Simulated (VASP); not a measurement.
Set up this calculation in VASP 6.6.1, as the native input.

```yaml
Task: single point
Functional: PBE
Dispersion: D3(BJ)
Potentials_or_basis: VASP PAW PBE potentials, release 64 (Al, As)
Cutoff: 400 eV
k_mesh: 9 × 9 × 1
Occupations: gaussian, width 0.05 eV
Spin: no spin polarisation
Dipole_correction: yes
Further_INCAR_settings: ALGO = Normal; EDIFF = 1e-06; NBANDS = 16; NELMDL = -8
```

The structure of AlAs lies in POSCAR:

```
AlAs
1.0
    4.0381638196      0.0000000000      0.0000000000
   -2.0190819098      3.4971524524      0.0000000000
    0.0000000000      0.0000000000     18.4172774201
Al As
2 2
Direct
    0.3333333333      0.6666666667      0.2692384220
    1.1111111111     -0.1111111111      0.5151292020
    0.6666666667      0.3333333333      0.2443357885
    0.7777777778      0.2222222222      0.4902265685
```

This cell differs from its parent crystal: layers slid over each other.

The input as run:

INCAR

```
PREC = Accurate
ENCUT = 400
EDIFF = 1E-6
ISMEAR = 0
SIGMA = 0.05
LREAL = False
LASPH = True
NELM = 120
ALGO = Normal
ISIF = 2
LWAVE = False
LCHARG = True
LDIPOL = True
IDIPOL = 3
DIPOL = 0.5 0.5 0.380
GGA = PE
IVDW = 12
LELF = True
LVHAR = True
LVACPOTAV = True
NBANDS = 16
GGA_COMPAT = False
NELMDL = -8
```

KPOINTS

```
regular mesh
0
Gamma
  9 9 1
```

Potentials or basis: VASP PAW PBE potentials, release 64 (Al, As).

Launch:

```bash
$ cat potpaw_PBE.64/Al/POTCAR potpaw_PBE.64/As/POTCAR > POTCAR
$ mpirun -np 1 vasp_std > vasp.out
```

Results of the run:

```
Largest force              : 0.090 eV/Å
Band gap on the k mesh     : 0.95 eV (least direct gap 1.26 eV)
Dispersion energy per atom : -0.169 eV
```

Caveat: the cell differs from its parent crystal (layers slid over each other).

It took 2.1 min on 1 thread of Intel Xeon 8481C, with other jobs on the host, peak memory 0.32 GiB.
